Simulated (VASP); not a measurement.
# BN (F-43m) in VASP: settings compared

BN is run at these levels: PBE, PBEsol, LDA; tasks: vibrations by perturbation theory, elastic constants, dielectric tensor.

Program: VASP 6.6.1. These are calculated values, not measurements. Logs are shortened: lines on timing, memory, paths and dates and some standing lists are left out, and cuts for length are marked.

### 1 The cell of the first run

The structure is cubic, space group F-43m (No. 216). The conventional cell has a = 3.626 Å, b = 3.626 Å, c = 3.626 Å, α = 90.00°, β = 90.00°, γ = 90.00°. N (site symmetry -43m) has 4 B at 1.57 Å within 2.1 Å. Within 2.1 Å of B (site symmetry -43m) lie 4 N at 1.57 Å.

### 2 Vibrations by perturbation theory, PBE

INCAR reads:

```
SYSTEM = BN
  PREC = Accurate
  ENCUT = 520
  EDIFF = 1E-8
  ISMEAR = -1
  SIGMA = 0.05
  LREAL = .False.
  LASPH = .True.
  NELM = 80
  ALGO = Normal
  ISIF = 2
  LWAVE = .False.
  LCHARG = .False.
  GGA = PE
  IBRION = 8
  NSW = 1
```

KPOINTS reads:

```
Automatic mesh
0
Gamma
  10 10 10
  0 0 0
```

POSCAR reads:

```
BN
1.0
    0.0000000000      1.8130010000      1.8130010000
    1.8130010000      0.0000000000      1.8130010000
    1.8130010000      1.8130010000      0.0000000000
N B
1 1
Direct
    0.2500000000      0.2500000000      0.2500000000
    0.0000000000      0.0000000000      0.0000000000
```

Potentials or basis: VASP PAW PBE potentials, release 64 (N, B).

Started as:

```sh
cat potpaw_PBE.64/N/POTCAR potpaw_PBE.64/B/POTCAR > POTCAR
mpirun -np 1 vasp_std > vasp.out
```

OUTCAR:

```text
SYSTEM = BN
   PREC = Accurate
   ENCUT = 520
   EDIFF = 1E-8
   ISMEAR = -1
   LREAL = .False.
   LASPH = .True.
   NELM = 80
   ISIF = 2
   GGA = PE
   IBRION = 8
   NSW = 1

 ion  position               nearest neighbor table
   1  0.250  0.250  0.250-   2 1.57   2 1.57   2 1.57   2 1.57
   2  0.000  0.000  0.000-   1 1.57   1 1.57   1 1.57   1 1.57

  LATTYP: Found a face centered cubic cell.
 ALAT       =     3.6260020000

  Lattice vectors:

 A1 = (   0.0000000000,   1.8130010000,   1.8130010000)
 A2 = (   1.8130010000,   0.0000000000,   1.8130010000)
 A3 = (   1.8130010000,   1.8130010000,   0.0000000000)

Analysis of symmetry for initial positions (statically):
=====================================================================
 Subroutine PRICEL returns:
 Original cell was already a primitive cell.

 Routine SETGRP: Setting up the symmetry group for a
 face centered cubic supercell.

 Subroutine GETGRP returns: Found 24 space group operations
 (whereof 24 operations were pure point group operations)
 out of a pool of 48 trial point group operations.

The static configuration has the point symmetry T_d .

Analysis of symmetry for dynamics (positions and initial velocities):
=====================================================================
 Subroutine PRICEL returns:
 Original cell was already a primitive cell.

 Routine SETGRP: Setting up the symmetry group for a
 face centered cubic supercell.

 Subroutine GETGRP returns: Found 24 space group operations
 (whereof 24 operations were pure point group operations)
 out of a pool of 48 trial point group operations.

The dynamic configuration has the point symmetry T_d .

 Subroutine INISYM returns: Found 24 space group operations
 (whereof 24 operations are pure point group operations),
 and found     1 'primitive' translations

----------------------------------------------------------------------------------------

                                     Primitive cell

  volume of cell :      11.9186

  direct lattice vectors                    reciprocal lattice vectors
     0.000000000  1.813001000  1.813001000    -0.275785838  0.275785838  0.275785838
     1.813001000  0.000000000  1.813001000     0.275785838 -0.275785838  0.275785838
     1.813001000  1.813001000  0.000000000     0.275785838  0.275785838 -0.275785838

  length of vectors
     2.563970603  2.563970603  2.563970603     0.477675083  0.477675083  0.477675083

  position of ions in fractional coordinates (direct lattice)
     0.250000000  0.250000000  0.250000000
     0.000000000  0.000000000  0.000000000

  ion indices of the primitive-cell ions
   primitive index   ion index
                 1           1
                 2           2

----------------------------------------------------------------------------------------

 KPOINTS: Automatic mesh

Automatic generation of k-mesh.
 Grid dimensions read from file:
 generate k-points for:   10   10   10

 Generating k-lattice:

  Cartesian coordinates                     Fractional coordinates (reciprocal lattice)
    -0.027578584  0.027578584  0.027578584     0.100000000  0.000000000  0.000000000
     0.027578584 -0.027578584  0.027578584     0.000000000  0.100000000  0.000000000
     0.027578584  0.027578584 -0.027578584     0.000000000  0.000000000  0.100000000

  Length of vectors
     0.047767508  0.047767508  0.047767508

[... 78 lines left out ...]
   GGA     = PE    functional components
   LHFCALC =     F    Hartree Fock is set to
   AEXX    =    0.0000 exact exchange contribution
   IVDW    =     0    specifies the selected vdW correction
   LEPSILON=     F    determine dielectric tensor
   LRPA    =     F    only Hartree local field effects (RPA)
 non-spin polarized calculation
  energy-cutoff  :      520.00
  volume of cell :       11.92
 maximum number of plane-waves:       332
   NGX =  9   NGY =  9   NGZ =  9

--------------------------------------- Ionic step        1  -------------------------------------------

 number of electron       7.9999999 magnetization

 Free energy of the ion-electron system (eV)
  ---------------------------------------------------
  ext. energy  EPLUGINS =         0.00000000
  ---------------------------------------------------
  free energy    TOTEN  =       -17.45099428 eV

  energy without entropy =      -17.45099428  energy(sigma->0) =      -17.45099428

 E-fermi :   8.2017     XC(G=0): -12.7770

 val. band max:        7.2911164208   @ k =   0.0000   0.0000   0.0000
 cond. band min:      11.7407438865   @ k =   0.5000   0.5000   0.0000
 fundamental gap:      4.4496274657
 Fermi energy:         8.2016714991

 k-point     1 :       0.0000    0.0000    0.0000
  band No.  band energies     occupation
      1     -12.8363      2.00000
      2       7.2911      2.00000
      3       7.2911      2.00000
      4       7.2911      2.00000
      5      16.0675      0.00000
      6      16.0675      0.00000
      7      16.0675      0.00000
      8      17.4926      0.00000
[... 243 lines left out ...]
 k-point    24 :       0.4000    0.3000    0.0000
  band No.  band energies     occupation
      1      -9.0947      2.00000
      2       0.5505      2.00000
      3       2.8195      2.00000
      4       3.2567      2.00000
      5      13.3646      0.00000
      6      17.8686      0.00000
      7      22.6513      0.00000
      8      22.7560      0.00000

 [... further k-points ...]

------------------------ aborting loop because EDIFF is reached ----------------------------------------

  FORCE on cell =-STRESS in cart. coord.  units (eV):
  Direction    XX          YY          ZZ          XY          YZ          ZX
  --------------------------------------------------------------------------------------
  -------------------------------------------------------------------------------------
  Total       -0.0126769     -0.0126769     -0.0126769      0.0000000      0.0000000      0.0000000
  in kB       -1.7041125     -1.7041125     -1.7041125      0.0000000      0.0000000      0.0000000
  external PRESSURE =      -1.7041125 kB  Pullay stress =       0.0000000 kB

 VOLUME and BASIS-vectors are now :
 -----------------------------------------------------------------------------
  energy-cutoff  :      520.00
  volume of cell :       11.92
      direct lattice vectors                 reciprocal lattice vectors
     0.000000000  1.813001000  1.813001000    -0.275785838  0.275785838  0.275785838
     1.813001000  0.000000000  1.813001000     0.275785838 -0.275785838  0.275785838
     1.813001000  1.813001000  0.000000000     0.275785838  0.275785838 -0.275785838

 POSITION                                       TOTAL-FORCE (eV/Angst)
 -----------------------------------------------------------------------------------
      0.90650      0.90650      0.90650         0.000000      0.000000      0.000000
      0.00000      0.00000      0.00000        -0.000000     -0.000000     -0.000000
 -----------------------------------------------------------------------------------
    total drift:                                0.000000      0.000000      0.000000

  FREE ENERGIE OF THE ION-ELECTRON SYSTEM (eV)
  ---------------------------------------------------
  free  energy   TOTEN  =       -17.4509942841 eV

  energy  without entropy=      -17.4509942840  energy(sigma->0) =      -17.45099428

[... ionic steps 2 to 3 ...]

--------------------------------------- Ionic step        4  -------------------------------------------

------------------------ aborting loop because EDIFF is reached ----------------------------------------

[... ionic steps 5 to 6 ...]

--------------------------------------- Ionic step        7  -------------------------------------------

 Free energy of the ion-electron system (eV)
  ---------------------------------------------------
  ---------------------------------------------------
  free energy    TOTEN  =        -0.03582096 eV

  energy without entropy =       -0.03582096

------------------------ aborting loop because EDIFF is reached ----------------------------------------

 INTERNAL STRAIN TENSOR  FOR ION    2  DIRECTION 1   (eV/Angst):
 -----------------------------------------------------------------------------
     0.01261  0.00000  0.00000
     0.00000 -0.00608  1.22582
     0.00000  1.22582 -0.00608

 INTERNAL STRAIN TENSOR FOR ION    2 for displacements in x,y,z  (eV/Angst):
          X           Y           Z          XY          YZ          ZX
  --------------------------------------------------------------------------------
  x    -0.00000     0.00000     0.00000     0.00000     1.22582     0.00000
  y     0.00000    -0.00000     0.00000     0.00000     0.00000     1.22582
  z     0.00000     0.00000    -0.00000     1.22582     0.00000     0.00000

 SECOND DERIVATIVES (NOT SYMMETRIZED)
 ------------------------------------
               1X          1Y          1Z          2X          2Y          2Z
  1X   -23.705503    0.000000    0.000000   23.705503    0.000000    0.000000
  1Y     0.000000  -23.705503    0.000000    0.000000   23.705503    0.000000
  1Z     0.000000    0.000000  -23.705503    0.000000    0.000000   23.705503
  2X    23.703363    0.000000    0.000000  -23.703363    0.000000    0.000000
  2Y     0.000000   23.703363    0.000000    0.000000  -23.703363    0.000000
  2Z     0.000000    0.000000   23.703363    0.000000    0.000000  -23.703363

 Eigenvectors and eigenvalues of the dynamical matrix
 ----------------------------------------------------

   1 f  =   30.816455 THz   193.625496 2PiTHz 1027.926287 cm-1   127.446559 meV
             X         Y         Z           dx          dy          dz
      0.906501  0.906501  0.906501     0.000000    0.660105    0.000000
      0.000000  0.000000  0.000000     0.000000   -0.751173    0.000000
[... 21 lines left out ...]
   6 f/i=    0.000690 THz     0.004335 2PiTHz    0.023011 cm-1     0.002853 meV
             X         Y         Z           dx          dy          dz
      0.906501  0.906501  0.906501     0.000000    0.000000    0.751173
      0.000000  0.000000  0.000000     0.000000    0.000000    0.660105

--------------------------------------------------------------------------------------------------------

 ELASTIC MODULI CONTR FROM IONIC RELAXATION (kBar)
 Direction    XX          YY          ZZ          XY          YZ          ZX
 --------------------------------------------------------------------------------
 XX          -0.0000      0.0000      0.0000     -0.0000      0.0000      0.0000
 YY           0.0000     -0.0000      0.0000     -0.0000     -0.0000     -0.0000
 ZZ           0.0000      0.0000     -0.0000      0.0000     -0.0000      0.0000
 XY          -0.0000     -0.0000      0.0000     -9.8364      0.0000      0.0000
 YZ           0.0000     -0.0000     -0.0000      0.0000     -9.8364      0.0000
 ZX           0.0000     -0.0000      0.0000      0.0000      0.0000     -9.8364
 --------------------------------------------------------------------------------
```

Wall time 72 s (1 thread of AMD EPYC 7R43 (Zen 3), shared host); peak memory 0.12 GiB.

Results:

```
Highest phonon frequency at Γ, LO-TO splitting left out : 1028 cm⁻¹
```

Phonon frequencies in cm⁻¹ (negative: imaginary):
| q point | frequencies |
| --- | --- |
| (0.000, 0.000, 0.000) | 0 0 0 1028 1028 1028 |

### 3 Elastic constants, PBEsol

INCAR reads:

```
ALGO = Normal
EDIFF = 1E-8
ENCUT = 600
GGA = PS
IBRION = 6
ISIF = 3
ISMEAR = -1
LASPH = T
LCHARG = F
LREAL = F
LWAVE = F
NELM = 100
NFREE = 2
NSW = 1
POTIM = 0.015
PREC = Accurate
SIGMA = 0.05
```

KPOINTS reads:

```
k-points
0
Gamma
  10 10 10
```

POSCAR is that of step 2.

Potentials or basis: VASP PAW PBE potentials, release 64 (N, B).

Started as:

```sh
cat potpaw_PBE.64/N/POTCAR potpaw_PBE.64/B/POTCAR > POTCAR
mpirun -np 1 vasp_std > vasp.out
```

Run time: 3 min. Hardware: 1 thread of Intel Xeon Platinum 8375C at 2.90GHz (Ice Lake), shared host; peak memory 0.19 GiB.

Results (log left out):

```
Elastic constants C11, C12, C44                         : 764, 165, 440 GPa
Voigt bulk modulus                                      : 365 GPa
Highest phonon frequency at Γ, LO-TO splitting left out : 1029 cm⁻¹
```

Phonon frequencies in cm⁻¹ (negative: imaginary):
| q point | frequencies |
| --- | --- |
| (0.000, 0.000, 0.000) | 0 0 0 1029 1029 1029 |

Elastic tensor in Voigt notation (GPa, in the Cartesian axes of the cell as first typed):
```
764 165 165   0   0   0
165 764 165   0   0   0
165 165 764   0   0   0
  0   0   0 440   0   0
  0   0   0   0 440   0
  0   0   0   0   0 440
```

Clamped-ion elastic tensor (GPa):
```
764 165 165   0   0   0
165 764 165   0   0   0
165 165 764   0   0   0
  0   0   0 442   0   0
  0   0   0   0 442   0
  0   0   0   0   0 442
```

Note on the elastic constants: the cell is under a tension of 6.0 GPa (a pressure of −6.0 GPa), the mean of the first three numbers on OUTCAR's first "in kB" line. That line isn't among those quoted here. With IBRION = 6, VASP's tables follow a convention in which the nine constants of the upper-left block (C11, C12, …, C33) lack the cell's pressure, while stability, moduli and sound speeds follow from the slopes of stress against strain, which include it. So 6.0 GPa was taken from those nine, and the others, such as C44, are unchanged. That makes C11 764 GPa in place of 770, and the Voigt bulk modulus 365 GPa in place of 371.

Caveat: the cell is under stress, which shifts elastic constants; the PAW data sets were made with another functional, which shifts forces and pressure a little.

(Continued in part 2 of 2.)
